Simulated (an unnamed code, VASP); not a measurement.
**Two plane-wave programs on LiCl**

```
CELL_PARAMETERS angstrom
0.03987 2.55604 2.55604
2.55604 0.03987 2.55604
2.55604 2.55604 0.03987
ATOMIC_POSITIONS crystal
Li 0.00000 0.00000 0.00000
Cl 0.50000 0.50000 0.50000
```

Change from the starting cell: epitaxial_111 strain -1.6%.

Alike in both runs: task single point; functional HSE06; k mesh 6 × 6 × 6; no spin polarisation.

|  | VASP | unnamed code |
| --- | --- | --- |
| version | VASP 6.6.1 | unnamed code |
| potentials or method | VASP PAW PBE potentials, release 64 (Li_sv, Cl) | plane waves, PAW |
| plane-wave cutoff (eV) | 520 | 420 |
| occupations | gaussian, width 0.01 eV | fixed |
| valence electrons in the cell | 10 | 10 |

```tsv
	VASP	unnamed code	unnamed code less VASP
gap on the k mesh at the Fermi level (eV)	7.88	7.88	-0.007
```

The unnamed code's warnings: stress exchange threshold loose, stress scf threshold loose.

Noted on VASP's run: the cutoff is under 1.25 times that of the potentials, so the pressure is a little rough.

Time and hardware:

- unnamed code: 24 s of wall time on 4 threads of an Arm Neoverse N1, started by `dft run input.yaml --threads 4 --pin off --max-ram 3686MiB --backend cpu --events-out ev --progress --plain --runs-dir out`.

Each time is that of a single run on a shared host, so it is rough. A time includes anything else that the run computed. The unnamed code was a development build.
